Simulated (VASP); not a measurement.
# K (Im-3m) in VASP: relaxation of volume and atoms at fixed shape with r2SCAN

Aim: the relaxation of volume and atoms at fixed shape of K with r2SCAN.

All numbers are computed with VASP 6.6.1; they aren't measurements. Logs are shortened: lines on timing, memory, paths and dates and some standing lists are left out, and cuts for length are marked.

## (1) The cell of the first run

Symmetry: Im-3m, No. 229, cubic system. Conventional cell: a = 5.225 Å, b = 5.225 Å, c = 5.225 Å, α = 90.00°, β = 90.00°, γ = 90.00°.

## (2) Relaxation of volume and atoms at fixed shape, r2SCAN

POSCAR reads:

```
K
1.0
   -2.6125000000      2.6125000000      2.6125000000
    2.6125000000     -2.6125000000      2.6125000000
    2.6125000000      2.6125000000     -2.6125000000
K
1
Direct
    0.0000000000      0.0000000000      0.0000000000
```

INCAR.step1 reads:

```
SYSTEM = K
  PREC = Accurate
  ENCUT = 550
  ISMEAR = -1
  SIGMA = 0.02
  LREAL = .FALSE.
  LASPH = .TRUE.
  NELM = 120
  GGA = PE
  ALGO = Normal
  EDIFF = 1E-5
  LWAVE = .TRUE.
  LCHARG = .FALSE.
  GGA_COMPAT = .FALSE.
  IBRION = 2
  ISIF = 3
  EDIFFG = -0.005
  NELMIN = 4
  NSW = 100
```

INCAR.step2 reads:

```
SYSTEM = K
  PREC = Accurate
  ENCUT = 550
  EDIFF = 1E-7
  ISMEAR = -1
  SIGMA = 0.02
  LREAL = .FALSE.
  LASPH = .TRUE.
  NELM = 120
  ALGO = Normal
  ISIF = 8
  LWAVE = .FALSE.
  LCHARG = .FALSE.
  METAGGA = R2SCAN
  LMIXTAU = .TRUE.
  IBRION = 2
  NSW = 80
  EDIFFG = -0.03
  ISTART = 1
  GGA_COMPAT = .FALSE.
  NELMIN = 4
```

KPOINTS reads:

```
regular mesh
0
G
  7 7 7
  0 0 0
```

Potentials or basis: VASP PAW PBE potentials, release 64 (K_sv).

Run with:

```
cat potpaw_PBE.64/K_sv/POTCAR > POTCAR
cp INCAR.step1 INCAR
mpirun -np 1 vasp_std > vasp.out
cp INCAR.step2 INCAR
mpirun -np 1 vasp_std > vasp.out
```

OUTCAR:

```text
SYSTEM = K
   PREC = Accurate
   ENCUT = 550
   EDIFF = 1E-7
   ISMEAR = -1
   LREAL = .FALSE.
   LASPH = .TRUE.
   NELM = 120
   ISIF = 8
   METAGGA = R2SCAN
   IBRION = 2
   NSW = 80
   EDIFFG = -0.03
   ISTART = 1
   NELMIN = 4

 ion  position               nearest neighbor table
   1  0.000  0.000  0.000-

  LATTYP: Found a body centered cubic cell.
 ALAT       =     5.2250000000

  Lattice vectors:

 A1 = (  -2.6125000000,   2.6125000000,   2.6125000000)
 A2 = (   2.6125000000,  -2.6125000000,   2.6125000000)
 A3 = (   2.6125000000,   2.6125000000,  -2.6125000000)

Analysis of symmetry for initial positions (statically):
=====================================================================
 Subroutine PRICEL returns:
 Original cell was already a primitive cell.

 Routine SETGRP: Setting up the symmetry group for a
 body centered cubic supercell.

 Subroutine GETGRP returns: Found 48 space group operations
 (whereof 48 operations were pure point group operations)
 out of a pool of 48 trial point group operations.

The static configuration has the point symmetry O_h .

Analysis of symmetry for dynamics (positions and initial velocities):
=====================================================================
 Subroutine PRICEL returns:
 Original cell was already a primitive cell.

 Routine SETGRP: Setting up the symmetry group for a
 body centered cubic supercell.

 Subroutine GETGRP returns: Found 48 space group operations
 (whereof 48 operations were pure point group operations)
 out of a pool of 48 trial point group operations.

The dynamic configuration has the point symmetry O_h .

 Subroutine INISYM returns: Found 48 space group operations
 (whereof 48 operations are pure point group operations),
 and found     1 'primitive' translations

----------------------------------------------------------------------------------------

                                     Primitive cell

  volume of cell :      71.3229

  direct lattice vectors                    reciprocal lattice vectors
    -2.612500000  2.612500000  2.612500000     0.000000000  0.191387560  0.191387560
     2.612500000 -2.612500000  2.612500000     0.191387560  0.000000000  0.191387560
     2.612500000  2.612500000 -2.612500000     0.191387560  0.191387560  0.000000000

  length of vectors
     4.524982735  4.524982735  4.524982735     0.270662883  0.270662883  0.270662883

  position of ions in fractional coordinates (direct lattice)
     0.000000000  0.000000000  0.000000000

  ion indices of the primitive-cell ions
   primitive index   ion index
                 1           1

----------------------------------------------------------------------------------------

 KPOINTS: regular mesh

Automatic generation of k-mesh.
 Grid dimensions read from file:
 generate k-points for:    7    7    7

 Generating k-lattice:

  Cartesian coordinates                     Fractional coordinates (reciprocal lattice)
     0.000000000  0.027341080  0.027341080     0.142857143  0.000000000  0.000000000
     0.027341080  0.000000000  0.027341080     0.000000000  0.142857143  0.000000000
     0.027341080  0.027341080  0.000000000     0.000000000  0.000000000  0.142857143

  Length of vectors
     0.038666126  0.038666126  0.038666126

  Shift w.r.t. Gamma in fractional coordinates (k-lattice)
     0.000000000  0.000000000  0.000000000

 Subroutine IBZKPT returns following result:
 ===========================================

 Found     20 irreducible k-points:

 Following reciprocal coordinates:
            Coordinates               Weight
  0.000000  0.000000  0.000000      1.000000
  0.142857  0.000000  0.000000     12.000000
  0.285714  0.000000  0.000000     12.000000
  0.428571  0.000000  0.000000     12.000000
  0.142857  0.142857  0.000000     24.000000
  0.285714  0.142857  0.000000     48.000000
[... 12 lines left out ...]
 -0.428571 -0.428571  0.285714      8.000000
 -0.428571  0.428571  0.428571      6.000000
   k-points           NKPTS =     20   k-points in BZ     NKDIM =     20   number of bands    NBANDS=      8
   number of dos      NEDOS =    301   number of ions     NIONS =      1
   total plane-waves  NPLWV =  46656
   dimension x,y,z NGX =    36 NGY =   36 NGZ =   36
   dimension x,y,z NGXF=    72 NGYF=   72 NGZF=   72
   ions per type =               1
   NGX,Y,Z   is equivalent  to a cutoff of  13.23, 13.23, 13.23 a.u.
   NGXF,Y,Z  is equivalent  to a cutoff of  26.45, 26.45, 26.45 a.u.
 SYSTEM =  K
   PREC   = accura    normal or accurate (medium, high low for compatibility)
   ISTART =      1    job   : 0-new  1-cont  2-samecut
   ICHARG =      0    charge: 1-file 2-atom 10-const
   ISPIN  =      1    spin polarized calculation?
   LNONCOLLINEAR =      F non collinear calculations
   LSORBIT =      F    spin-orbit coupling
   LASPH  =      T    aspherical Exc in radial PAW
   ENCUT  =  550.0 eV  40.42 Ry    6.36 a.u.   8.65  8.65  8.65*2*pi/ulx,y,z
   NELM   =    120;   NELMIN=  4; NELMDL=  0     # of ELM steps
   EDIFF  = 0.1E-06   stopping-criterion for ELM
   LREAL  =      F    real-space projection
   EDIFFG = -.3E-01   stopping-criterion for IOM
   NSW    =     80    number of steps for IOM
   IBRION =      2    ionic relax: 0-MD 1-quasi-New 2-CG
   NFREE  =      1    steps in history (QN), initial steepest desc. (CG)
   ISIF   =      8    stress and relaxation
   ISYM   =      2    0-nonsym 1-usesym 2-fastsym
   POTIM  = 0.5000    time-step for ionic-motion
   TEBEG  =    0.0;   TEEND  =   0.0 temperature during run
   PSTRESS=    0.0 pullay stress
   NELECT =       9.0000    total number of electrons
   NUPDOWN=      -1.0000    fix difference up-down
   EMIN   =  10.00;   EMAX   =-10.00  energy-range for DOS
   EFERMI =   0.00;   METHOD = LEGACY
   ISMEAR =    -1;   SIGMA  =   0.02  broadening in eV -4-tet -1-fermi 0-gaus
   EFERMI_NEDOS =   21; number of points for ismear=-14 and -15
   IALGO  =     38    algorithm
   IMIX   =      4    mixing-type and parameters
     AMIX     =   0.40;   BMIX     =  1.00
     AMIX_MAG =   1.60;   BMIX_MAG =  1.00
  volume/ion in A,a.u.               =      71.32       481.31
  Fermi-wavevector in a.u.,A,eV,Ry     =   0.821131  1.551714  9.173822  0.674257
  Thomas-Fermi vector in A             =   1.932236
   LORBIT       =      0    0 simple, 1 ext, 2 COOP (PROOUT), +10 PAW based schemes
   METAGGA = R2SCAN    functional components
   LHFCALC =     F    Hartree Fock is set to
   AEXX    =    0.0000 exact exchange contribution
   IVDW    =     0    specifies the selected vdW correction
   LEPSILON=     F    determine dielectric tensor
   LRPA    =     F    only Hartree local field effects (RPA)
 conjugate gradient relaxation of ions
 non-spin polarized calculation
  energy-cutoff  :      550.00
  volume of cell :       71.32
 maximum number of plane-waves:      2098
   NGX = 17   NGY = 17   NGZ = 17

--------------------------------------- Ionic step        1  -------------------------------------------

 number of electron       9.0000000 magnetization

 Free energy of the ion-electron system (eV)
  ---------------------------------------------------
  ext. energy  EPLUGINS =         0.00000000
  ---------------------------------------------------
  free energy    TOTEN  =        -6.00998002 eV

  energy without entropy =       -6.00818324  energy(sigma->0) =       -6.00908163

------------------------ aborting loop because EDIFF is reached ----------------------------------------

  FORCE on cell =-STRESS in cart. coord.  units (eV):
  Direction    XX          YY          ZZ          XY          YZ          ZX
  --------------------------------------------------------------------------------------
  -------------------------------------------------------------------------------------
  Total        0.1112956      0.1112956      0.1112956     -0.0000000      0.0000000      0.0000000
  in kB        2.5001127      2.5001127      2.5001127     -0.0000000      0.0000000      0.0000000
  external PRESSURE =       2.5001127 kB  Pullay stress =       0.0000000 kB

 VOLUME and BASIS-vectors are now :
 -----------------------------------------------------------------------------
  energy-cutoff  :      550.00
  volume of cell :       71.32
      direct lattice vectors                 reciprocal lattice vectors
    -2.612500000  2.612500000  2.612500000     0.000000000  0.191387560  0.191387560
     2.612500000 -2.612500000  2.612500000     0.191387560  0.000000000  0.191387560
     2.612500000  2.612500000 -2.612500000     0.191387560  0.191387560  0.000000000
[... 36 lines left out ...]
 POSITION                                       TOTAL-FORCE (eV/Angst)
 -----------------------------------------------------------------------------------
      0.00000     -0.00000      0.00000        -0.000000     -0.000000     -0.000000
 -----------------------------------------------------------------------------------
    total drift:                               -0.000000      0.000000      0.000000

  FREE ENERGIE OF THE ION-ELECTRON SYSTEM (eV)
  ---------------------------------------------------
  free  energy   TOTEN  =        -6.0115366743 eV

  energy  without entropy=       -6.0097397174  energy(sigma->0) =       -6.01063820

--------------------------------------- Ionic step        3  -------------------------------------------

 number of electron       9.0000001 magnetization

 Free energy of the ion-electron system (eV)
  ---------------------------------------------------
  ext. energy  EPLUGINS =         0.00000000
  ---------------------------------------------------
  free energy    TOTEN  =        -6.01342495 eV

  energy without entropy =       -6.01162730  energy(sigma->0) =       -6.01252612

 E-fermi :  -0.1886     XC(G=0):  -5.8237

 val. band max:       -0.2213143251   @ k =   0.4286   0.0000   0.0000
 cond. band min:      -0.0070178832   @ k =  -0.4286   0.4286   0.1429
 fundamental gap:      0.2142964419
 Fermi energy:        -0.1886278223

 k-point     1 :       0.0000    0.0000    0.0000
  band No.  band energies     occupation
      1     -33.8113      2.00000
      2     -16.4849      2.00000
      3     -16.4849      2.00000
      4     -16.4849      2.00000
      5      -2.3918      2.00000
      6       4.5847      0.00000
      7       4.5847      0.00000
      8       4.5847      0.00000

 k-point     2 :       0.1429    0.0000    0.0000
  band No.  band energies     occupation
      1     -33.8106      2.00000
      2     -16.4967      2.00000
      3     -16.4888      2.00000
      4     -16.4849      2.00000
      5      -2.1300      2.00000
      6       4.0568      0.00000
      7       4.2536      0.00000
      8       4.7886      0.00000
[... 218 lines left out ...]
 POSITION                                       TOTAL-FORCE (eV/Angst)
 -----------------------------------------------------------------------------------
      0.00000      0.00000      0.00000        -0.000000     -0.000000      0.000000
 -----------------------------------------------------------------------------------
    total drift:                               -0.000000      0.000000      0.000000

  FREE ENERGIE OF THE ION-ELECTRON SYSTEM (eV)
  ---------------------------------------------------
  free  energy   TOTEN  =        -6.0134249498 eV

  energy  without entropy=       -6.0116272964  energy(sigma->0) =       -6.01252612

 reached required accuracy - stopping structural energy minimisation
```

Wall time 5.9 min (1 thread of Intel Xeon 8481C, shared host); peak memory 0.22 GiB.

Results:

| Item | Value |
| --- | --- |
| Free energy | -6.0134 eV |
| Relaxed volume | 76.02 Å³/atom |
| Relaxed cell | a = 4.622 Å, b = 4.622 Å, c = 4.622 Å, α = 109.47°, β = 109.47°, γ = 109.47° |
| Space group after relaxing (to 0.1 Å) | Im-3m (No. 229) |
| Energy gained by relaxing | 3.4 meV/atom |
| Ionic steps | 3 |
| Pressure after relaxing | 0.0 GPa |
| Band gap on the k mesh | zero (an odd number of electrons rules out a gap without spin polarisation) |

The path:
| step | energy change (eV) | largest force (eV/Å) | pressure (GPa) | volume (Å³) |
| --- | --- | --- | --- | --- |
| 1 | 0.0000 | 0.0000 | 0.25 | 71.32 |
| 2 | -0.0016 | 0.0000 | 0.18 | 72.48 |
| 3 | -0.0034 | 0.0000 | -0.03 | 76.02 |

Final structure:
```yaml
crystal:
  lattice:
    - [-2.66861, 2.66861, 2.66861]
    - [2.66861, -2.66861, 2.66861]
    - [2.66861, 2.66861, -2.66861]
  atoms:
    - { symbol: K, position: [0.00000, 0.00000, 0.00000] }
```

Caveat: the PAW data sets were made with another functional, which shifts forces and pressure a little. Zero-point motion and thermal expansion aren't in these numbers.

The gap in the log of VASP goes by the Fermi energy; the results here count the filled bands.